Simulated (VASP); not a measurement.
# La3Hf (Pm-3m) in VASP: a series of runs

The runs below take La3Hf through single point, relaxation of cell and atoms, with PBE.

Everything below comes from runs of VASP 6.6.1. Logs are shortened: lines on timing, memory, paths and dates and some standing lists are left out, and cuts for length are marked.

## (1) The cell of the first run

Symmetry: Pm-3m, No. 221, cubic system. The conventional cell has a = 5.043 Å, b = 5.043 Å, c = 5.043 Å, α = 90.00°, β = 90.00°, γ = 90.00°. Hf (site symmetry m-3m) has 12 La at 3.57 Å within 4.7 Å. Within 4.7 Å of La (site symmetry 4/mmm) lie 4 Hf at 3.57 Å and 8 La at 3.57 Å.

## (2) Single point, PBE

Contents of INCAR:

```
  ALGO = Normal
  EDIFF = 1E-6
  ENCUT = 500
  GGA = PE
  GGA_COMPAT = False
  ISIF = 2
  ISMEAR = -1
  LASPH = True
  LCHARG = True
  LELF = True
  LMAXMIX = 6
  LREAL = False
  LVHAR = True
  LWAVE = False
  NBANDS = 30
  NELM = 200
  PREC = Accurate
  SIGMA = 0.05
```

Contents of KPOINTS:

```
k-points
0
Gamma
  5 5 5
```

Contents of POSCAR:

```
La3Hf
1.0
    5.0433654760      0.0000000000      0.0000000000
    0.0000000000      5.0433654760      0.0000000000
    0.0000000000      0.0000000000      5.0433654760
Hf La
1 3
Direct
    0.0000000000      0.0000000000      0.0000000000
    0.0000000000      0.5000000000      0.5000000000
    0.5000000000      0.0000000000      0.5000000000
    0.5000000000      0.5000000000      0.0000000000
```

Potentials or basis: VASP PAW PBE potentials, release 64 (Hf_pv, La).

Started as:

```
$ cat potpaw_PBE.64/Hf_pv/POTCAR potpaw_PBE.64/La/POTCAR > POTCAR
$ mpirun -np 1 vasp_std > vasp.out
```

OUTCAR:

```text
EDIFF = 1E-6
   ENCUT = 500
   GGA = PE
   ISIF = 2
   ISMEAR = -1
   LASPH = True
   LREAL = False
   NELM = 200
   PREC = Accurate

 ion  position               nearest neighbor table
   1  0.000  0.000  0.000-   2 3.57   3 3.57   4 3.57   2 3.57   3 3.57   2 3.57   4 3.57   2 3.57
                             3 3.57   4 3.57   3 3.57   4 3.57
   2  0.000  0.500  0.500-   1 3.57   3 3.57   4 3.57   1 3.57   4 3.57   1 3.57   3 3.57   1 3.57
                             3 3.57   4 3.57   4 3.57   3 3.57
   3  0.500  0.000  0.500-   1 3.57   2 3.57   4 3.57   1 3.57   4 3.57   2 3.57   4 3.57   4 3.57
                             1 3.57   2 3.57   1 3.57   2 3.57
   4  0.500  0.500  0.000-   1 3.57   2 3.57   3 3.57   2 3.57   3 3.57   1 3.57   3 3.57   3 3.57
                             1 3.57   2 3.57   2 3.57   1 3.57

  LATTYP: Found a simple cubic cell.
 ALAT       =     5.0433654760

  Lattice vectors:

 A1 = (   5.0433654760,   0.0000000000,   0.0000000000)
 A2 = (   0.0000000000,   5.0433654760,   0.0000000000)
 A3 = (   0.0000000000,   0.0000000000,   5.0433654760)

Analysis of symmetry for initial positions (statically):
=====================================================================
 Subroutine PRICEL returns:
 Original cell was already a primitive cell.

 Routine SETGRP: Setting up the symmetry group for a
 simple cubic supercell.

 Subroutine GETGRP returns: Found 48 space group operations
 (whereof 48 operations were pure point group operations)
 out of a pool of 48 trial point group operations.

The static configuration has the point symmetry O_h .

Analysis of symmetry for dynamics (positions and initial velocities):
=====================================================================
 Subroutine PRICEL returns:
 Original cell was already a primitive cell.

 Routine SETGRP: Setting up the symmetry group for a
 simple cubic supercell.

 Subroutine GETGRP returns: Found 48 space group operations
 (whereof 48 operations were pure point group operations)
 out of a pool of 48 trial point group operations.

The dynamic configuration has the point symmetry O_h .

 Subroutine INISYM returns: Found 48 space group operations
 (whereof 48 operations are pure point group operations),
 and found     1 'primitive' translations

----------------------------------------------------------------------------------------

                                     Primitive cell

  volume of cell :     128.2807

  direct lattice vectors                    reciprocal lattice vectors
     5.043365476  0.000000000  0.000000000     0.198280296  0.000000000  0.000000000
     0.000000000  5.043365476  0.000000000     0.000000000  0.198280296  0.000000000
     0.000000000  0.000000000  5.043365476     0.000000000  0.000000000  0.198280296

  length of vectors
     5.043365476  5.043365476  5.043365476     0.198280296  0.198280296  0.198280296

  position of ions in fractional coordinates (direct lattice)
     0.000000000  0.000000000  0.000000000
     0.000000000  0.500000000  0.500000000
     0.500000000  0.000000000  0.500000000
     0.500000000  0.500000000  0.000000000

  ion indices of the primitive-cell ions
   primitive index   ion index
                 1           1
                 2           2
                 3           3
                 4           4

----------------------------------------------------------------------------------------

 KPOINTS: k-points

Automatic generation of k-mesh.
 Grid dimensions read from file:
 generate k-points for:    5    5    5

 Generating k-lattice:

  Cartesian coordinates                     Fractional coordinates (reciprocal lattice)
     0.039656059  0.000000000  0.000000000     0.200000000  0.000000000  0.000000000
     0.000000000  0.039656059  0.000000000     0.000000000  0.200000000  0.000000000
     0.000000000  0.000000000  0.039656059     0.000000000  0.000000000  0.200000000

  Length of vectors
     0.039656059  0.039656059  0.039656059

  Shift w.r.t. Gamma in fractional coordinates (k-lattice)
     0.000000000  0.000000000  0.000000000

 Subroutine IBZKPT returns following result:
 ===========================================

 Found     10 irreducible k-points:

 Following reciprocal coordinates:
            Coordinates               Weight
  0.000000  0.000000  0.000000      1.000000
  0.200000  0.000000  0.000000      6.000000
  0.400000  0.000000  0.000000      6.000000
  0.200000  0.200000  0.000000     12.000000
  0.400000  0.200000  0.000000     24.000000
  0.400000  0.400000  0.000000     12.000000
  0.200000  0.200000  0.200000      8.000000
  0.400000  0.200000  0.200000     24.000000
  0.400000  0.400000  0.200000     24.000000
  0.400000  0.400000  0.400000      8.000000
   k-points           NKPTS =     10   k-points in BZ     NKDIM =     10   number of bands    NBANDS=     30
   number of dos      NEDOS =    301   number of ions     NIONS =      4
   total plane-waves  NPLWV =  64000
   dimension x,y,z NGX =    40 NGY =   40 NGZ =   40
   dimension x,y,z NGXF=    80 NGYF=   80 NGZF=   80
   ions per type =               1   3
   NGX,Y,Z   is equivalent  to a cutoff of  13.19, 13.19, 13.19 a.u.
   NGXF,Y,Z  is equivalent  to a cutoff of  26.37, 26.37, 26.37 a.u.
 SYSTEM =  unknown system
   PREC   = accura    normal or accurate (medium, high low for compatibility)
   ISTART =      0    job   : 0-new  1-cont  2-samecut
   ICHARG =      2    charge: 1-file 2-atom 10-const
   ISPIN  =      1    spin polarized calculation?
   LNONCOLLINEAR =      F non collinear calculations
   LSORBIT =      F    spin-orbit coupling
   LASPH  =      T    aspherical Exc in radial PAW
   ENCUT  =  500.0 eV  36.75 Ry    6.06 a.u.   9.20  9.20  9.20*2*pi/ulx,y,z
   NELM   =    200;   NELMIN=  2; NELMDL= -5     # of ELM steps
   EDIFF  = 0.1E-05   stopping-criterion for ELM
   LREAL  =      F    real-space projection
   EDIFFG = 0.1E-04   stopping-criterion for IOM
   NSW    =      0    number of steps for IOM
   IBRION =     -1    ionic relax: 0-MD 1-quasi-New 2-CG
   NFREE  =      0    steps in history (QN), initial steepest desc. (CG)
   ISIF   =      2    stress and relaxation
   ISYM   =      2    0-nonsym 1-usesym 2-fastsym
   POTIM  = 0.5000    time-step for ionic-motion
   TEBEG  =    0.0;   TEEND  =   0.0 temperature during run
   PSTRESS=    0.0 pullay stress
   NELECT =      43.0000    total number of electrons
   NUPDOWN=      -1.0000    fix difference up-down
   EMIN   =  10.00;   EMAX   =-10.00  energy-range for DOS
   EFERMI =   0.00;   METHOD = LEGACY
   ISMEAR =    -1;   SIGMA  =   0.05  broadening in eV -4-tet -1-fermi 0-gaus
   EFERMI_NEDOS =   21; number of points for ismear=-14 and -15
   IALGO  =     38    algorithm
   IMIX   =      4    mixing-type and parameters
     AMIX     =   0.40;   BMIX     =  1.00
     AMIX_MAG =   1.60;   BMIX_MAG =  1.00
  volume/ion in A,a.u.               =      32.07       216.42
  Fermi-wavevector in a.u.,A,eV,Ry     =   1.137218  2.149031 17.595948  1.293266
  Thomas-Fermi vector in A             =   2.273923
   LORBIT       =      0    0 simple, 1 ext, 2 COOP (PROOUT), +10 PAW based schemes
   GGA     = PE    functional components
   LHFCALC =     F    Hartree Fock is set to
   AEXX    =    0.0000 exact exchange contribution
   IVDW    =     0    specifies the selected vdW correction
   LEPSILON=     F    determine dielectric tensor
   LRPA    =     F    only Hartree local field effects (RPA)
 non-spin polarized calculation
  energy-cutoff  :      500.00
  volume of cell :      128.28
 maximum number of plane-waves:      3271
 NGX is ok and might be reduce to    40

 number of electron      42.9999997 magnetization

 Free energy of the ion-electron system (eV)
  ---------------------------------------------------
  ext. energy  EPLUGINS =         0.00000000
  ---------------------------------------------------
  free energy    TOTEN  =       -23.82084885 eV

  energy without entropy =      -23.77706906  energy(sigma->0) =      -23.79895896

 E-fermi :   7.7104     XC(G=0): -10.0628

 val. band max:        7.6009441566   @ k =   0.4000   0.2000   0.2000
 cond. band min:       7.7264260924   @ k =   0.4000   0.4000   0.0000
 fundamental gap:      0.1254819358
 Fermi energy:         7.7104054708

 k-point     1 :       0.0000    0.0000    0.0000
  band No.  band energies     occupation
      1     -24.8944      2.00000
      2     -24.5508      2.00000
      3     -24.5508      2.00000
      4     -23.4952      2.00000
      5     -23.4952      2.00000
      6     -23.4952      2.00000
[... 22 lines left out ...]
     29       9.5732      0.00000
     30       9.8523      0.00000

 k-point     2 :       0.2000    0.0000    0.0000
  band No.  band energies     occupation
      1     -24.8683      2.00000
      2     -24.5816      2.00000
      3     -24.5503      2.00000
      4     -23.4950      2.00000
      5     -23.4950      2.00000
      6     -23.4914      2.00000
[... 22 lines left out ...]
     29       9.6718      0.00000
     30       9.8641      0.00000

 k-point     3 :       0.4000    0.0000    0.0000
  band No.  band energies     occupation
      1     -24.8078      2.00000
      2     -24.6496      2.00000
      3     -24.5494      2.00000
      4     -23.4948      2.00000
      5     -23.4948      2.00000
      6     -23.4854      2.00000
[... 22 lines left out ...]
     29       9.5347      0.00000
     30       9.5438      0.00000

 k-point     4 :       0.2000    0.2000    0.0000
  band No.  band energies     occupation
      1     -24.8435      2.00000
      2     -24.5929      2.00000
      3     -24.5663      2.00000
      4     -23.4949      2.00000
      5     -23.4932      2.00000
      6     -23.4907      2.00000
[... 154 lines left out ...]
     29       9.3796      0.00000
     30       9.5805      0.00000

 k-point     9 :       0.4000    0.4000    0.2000
  band No.  band energies     occupation
      1     -24.7158      2.00000
      2     -24.6570      2.00000
      3     -24.6294      2.00000
      4     -23.4954      2.00000
      5     -23.4926      2.00000
      6     -23.4910      2.00000
[... 22 lines left out ...]
     29       9.2613      0.00000
     30       9.4583      0.00000

 k-point    10 :       0.4000    0.4000    0.4000
  band No.  band energies     occupation
      1     -24.6877      2.00000
      2     -24.6531      2.00000
      3     -24.6531      2.00000
      4     -23.4963      2.00000
      5     -23.4963      2.00000
      6     -23.4944      2.00000
[... 22 lines left out ...]
     29       9.2870      0.00000
     30       9.4366      0.00000

------------------------ aborting loop because EDIFF is reached ----------------------------------------

  FORCE on cell =-STRESS in cart. coord.  units (eV):
  Direction    XX          YY          ZZ          XY          YZ          ZX
  --------------------------------------------------------------------------------------
  -------------------------------------------------------------------------------------
  Total        0.0013178      0.0013178      0.0013178     -0.0000000     -0.0000000     -0.0000000
  in kB        0.0164585      0.0164585      0.0164585     -0.0000000     -0.0000000     -0.0000000
  external PRESSURE =       0.0164585 kB  Pullay stress =       0.0000000 kB

 VOLUME and BASIS-vectors are now :
 -----------------------------------------------------------------------------
  energy-cutoff  :      500.00
  volume of cell :      128.28
      direct lattice vectors                 reciprocal lattice vectors
     5.043365476  0.000000000  0.000000000     0.198280296  0.000000000  0.000000000
     0.000000000  5.043365476  0.000000000     0.000000000  0.198280296  0.000000000
     0.000000000  0.000000000  5.043365476     0.000000000  0.000000000  0.198280296

 POSITION                                       TOTAL-FORCE (eV/Angst)
 -----------------------------------------------------------------------------------
      0.00000      0.00000      0.00000         0.000000      0.000000      0.000000
      0.00000      2.52168      2.52168         0.000000      0.000000      0.000000
      2.52168      0.00000      2.52168         0.000000      0.000000      0.000000
      2.52168      2.52168      0.00000         0.000000      0.000000      0.000000
 -----------------------------------------------------------------------------------
    total drift:                                0.000000     -0.000000     -0.000000

  FREE ENERGIE OF THE ION-ELECTRON SYSTEM (eV)
  ---------------------------------------------------
  free  energy   TOTEN  =       -23.8208488495 eV

  energy  without entropy=      -23.7770690635  energy(sigma->0) =      -23.79895896
```

It took 67 s on 1 thread of Intel Xeon 8481C, shared host; peak memory 0.26 GiB.

What came out:

* Free energy: -23.8208 eV
* Pressure: 0.0 GPa
* Band gap on the k mesh: zero (an odd number of electrons rules out a gap without spin polarisation)

Levels at points of the mesh, in eV from the Fermi level:
```tsv
k point	band 18	band 19	band 20	band 21	band 22	band 23	band 24	band 25	band 26	band 27
(0.00, 0.00, 0.00)	-2.09	-2.09	-1.62	-1.62	-1.62	1.40	1.40	1.40	1.69	1.86
```

Caveat: spin-orbit coupling is left out, which moves the levels of the heavy elements.

## (3) Relaxation of cell and atoms, PBE

This run uses another cell than the first one, of 32.58 Å³/atom.

Contents of INCAR:

```
ALGO = Normal ; EDIFF = 1E-7
EDIFFG = -0.03 ; ENCUT = 500
GGA = PE ; GGA_COMPAT = False
IBRION = 2 ; ISIF = 3
ISMEAR = -1 ; LASPH = True
LCHARG = False ; LMAXMIX = 6
LREAL = False ; LWAVE = False
NELM = 200 ; NELMIN = 4
NSW = 60 ; PREC = Accurate
SIGMA = 0.05
```

KPOINTS is that of step 2.

Contents of POSCAR:

```
La3Hf
1.0
    5.0700000000      0.0000000000      0.0000000000
    0.0000000000      5.0700000000      0.0000000000
    0.0000000000      0.0000000000      5.0700000000
Hf La
1 3
Direct
    0.0000000000      0.0000000000      0.0000000000
    0.0000000000      0.5000000000      0.5000000000
    0.5000000000      0.0000000000      0.5000000000
    0.5000000000      0.5000000000      0.0000000000
```

Potentials or basis: VASP PAW PBE potentials, release 64 (Hf_pv, La).

Started as:

```
$ cat potpaw_PBE.64/Hf_pv/POTCAR potpaw_PBE.64/La/POTCAR > POTCAR
$ mpirun -np 1 vasp_std > vasp.out
```

Run time: 2.2 min. Hardware: 1 thread of Intel Xeon 8481C, shared host; peak memory 0.26 GiB.

It converged, with:

| Property | Result |
| --- | --- |
| Free energy | -23.8212 eV |
| Relaxed volume | 32.01 Å³/atom |
| Relaxed cell | a = 5.040 Å, b = 5.040 Å, c = 5.040 Å, α = 90.00°, β = 90.00°, γ = 90.00° |
| Space group after relaxing (to 0.1 Å) | Pm-3m (No. 221) |
| Energy gained by relaxing | 1.0 meV/atom |
| Ionic steps | 2 |
| Pressure after relaxing | 0.1 GPa |
| Band gap on the k mesh | zero (an odd number of electrons rules out a gap without spin polarisation) |

The path:
```tsv
step	energy change (eV)	largest force (eV/Å)	pressure (GPa)	volume (Å³)
1	0.0000	0.0000	-0.60	130.32
2	-0.0038	0.0000	0.07	128.05
```

Final structure:
```
CELL_PARAMETERS angstrom
5.04030 0.00000 0.00000
0.00000 5.04030 0.00000
0.00000 0.00000 5.04030
ATOMIC_POSITIONS crystal
Hf 0.00000 0.00000 0.00000
La 0.00000 0.50000 0.50000
La 0.50000 0.00000 0.50000
La 0.50000 0.50000 0.00000
```

Levels at points of the mesh, in eV from the Fermi level:
```
           k point  band 20  band 21  band 22  band 23  band 24  band 25
(0.00, 0.00, 0.00)    -1.63    -1.63    -1.63     1.40     1.40     1.40
```

Caveat: spin-orbit coupling is left out, which moves the levels of the heavy elements.

The gap in the log of VASP goes by the Fermi energy; the results here count the filled bands.